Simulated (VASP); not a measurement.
Input of a VASP 6.6.1 run:

File INCAR:

```
SYSTEM = Cd
  PREC = Accurate
  ENCUT = 520
  EDIFF = 1E-6
  ISMEAR = -1
  SIGMA = 0.03
  LREAL = .FALSE.
  LASPH = .TRUE.
  NELM = 60
  ALGO = Normal
  ISIF = 2
  LWAVE = .FALSE.
  LCHARG = .FALSE.
  GGA = PE
  NBANDS = 12
```

The input KPOINTS:

```
Automatic mesh
0
G
  14 14 14
  0 0 0
```

Contents of POSCAR:

```
Cd
1.0
    0.0000000000      2.2936440592      2.2936440592
    2.2936440592      0.0000000000      2.2936440592
    2.2936440592      2.2936440592      0.0000000000
Cd
1
Direct
    0.0000000000      0.0000000000      0.0000000000
```

Potentials or basis: VASP PAW PBE potentials, release 64 (Cd).

The run is started by

```sh
$ cat potpaw_PBE.64/Cd/POTCAR > POTCAR
$ mpirun -np 1 vasp_std > vasp.out
```

Problem. Estimate the pressure.

Solution. -2.0 GPa.

Problem. What does it give for the band gap on the k mesh?

Solution. Zero (bands 6 and 7 overlap by 2.87 eV).

The PBE single point behind this needed 29 s on one MPI rank of AMD EPYC 7R13. The host was shared with other jobs.
